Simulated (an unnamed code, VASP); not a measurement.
Two plane-wave programs on AlFe

Contents of INCAR:

```
ALGO = Fast ; EDIFF = 1E-7
EDIFFG = -0.04 ; ENCUT = 600
GGA = PE ; IBRION = 2
ISIF = 3 ; ISMEAR = 0
ISPIN = 2 ; LASPH = T
LCHARG = F ; LMAXMIX = 4
LORBIT = 11 ; LREAL = F
LWAVE = F ; MAGMOM = 0 4
NELM = 150 ; NSW = 90
PREC = Accurate ; SIGMA = 0.1
```

File KPOINTS:

```
k-points
0
Gamma
  6 6 6
```

POSCAR

```
AlFe
1.0
    2.9100000900      0.0000000000      0.0000000000
    0.0000000000      2.9100000900      0.0000000000
    0.0000000000      0.0000000000      2.9100000900
Al Fe
1 1
Direct
    0.0000000000      0.0000000000      0.0000000000
    0.5000000000      0.5000000000      0.5000000000
```

Input for the unnamed code:

```yaml
crystal:
  lattice:
    - [2.91000009, 0.0, 0.0]
    - [0.0, 2.91000009, 0.0]
    - [0.0, 0.0, 2.91000009]
  atoms:
    - { symbol: Al, position: [0.0, 0.0, 0.0] }
    - { symbol: Fe, position: [0.5, 0.5, 0.5], spin: 4.0 }
basis:
  ecutwfc: 420
kpoints:
  mp_grid: { grid: [6, 6, 6] }
hamiltonian:
  xc: pbe
scf:
  occupations: { method: gaussian, width: 0.1 }
  lower_state_search: "off"
output:
  forces: true
  stress: true
  eigenvalues: true
  populations: true
magnetization:
  spin_polarized: true
relax:
  adjacent_minimum: "off"
  f_tol: 0.04
  max_steps: 70
  cell: { stress_tol: 0.4 }
```

Alike in both runs: task relaxation of cell and atoms; functional PBE; k mesh 6 × 6 × 6; occupations gaussian, width 0.1 eV; collinear spin.

|  | VASP | unnamed code |
| --- | --- | --- |
| version | VASP 6.6.1 | unnamed code |
| potentials or method | VASP PAW PBE potentials, release 64 (Al, Fe) | scalar-relativistic, plane waves, PAW |
| plane-wave cutoff (eV) | 600 | 420 |
| valence electrons in the cell | 11 | 19 |

|  | VASP | unnamed code | unnamed code less VASP |
| --- | --- | --- | --- |
| gap on the k mesh at the Fermi level, each at its own relaxed structure (eV) | none | none | - |
| net moment per atom (μB) | 0.36 | 0.37 | +0.004 |
| size of the moment on the site where the two differ most (μB) | 0.76 | 0.75 | -0.002 |
| relaxed volume (Å³/atom) | 11.88 | 11.87 | -0.002 |
| relaxed length of the cell vector where the two differ most in proportion (Å) | 2.875 | 2.874 | -0.0001 |

Site moments also hang on the region over which each program counts them. A gap of «none» marks a metal or a gap that the smearing closes. VASP's potentials hold 11 valence electrons a cell and the unnamed code's 19, so a difference there can come from the potentials and not from the codes.

How long it took:

- unnamed code: 5.4 s of wall time on 1 thread of an Arm Neoverse V1, started by `dft run input.yaml --threads 1 --pin off --max-ram 2560MiB --backend cpu --events-out ev --progress --plain --runs-dir out`.

Each time is that of a single run on a host shared with other jobs, which can slow it. The unnamed code's time covers its whole relaxation, of 4 steps. The unnamed code was a development build. These times show the scale of the cost.
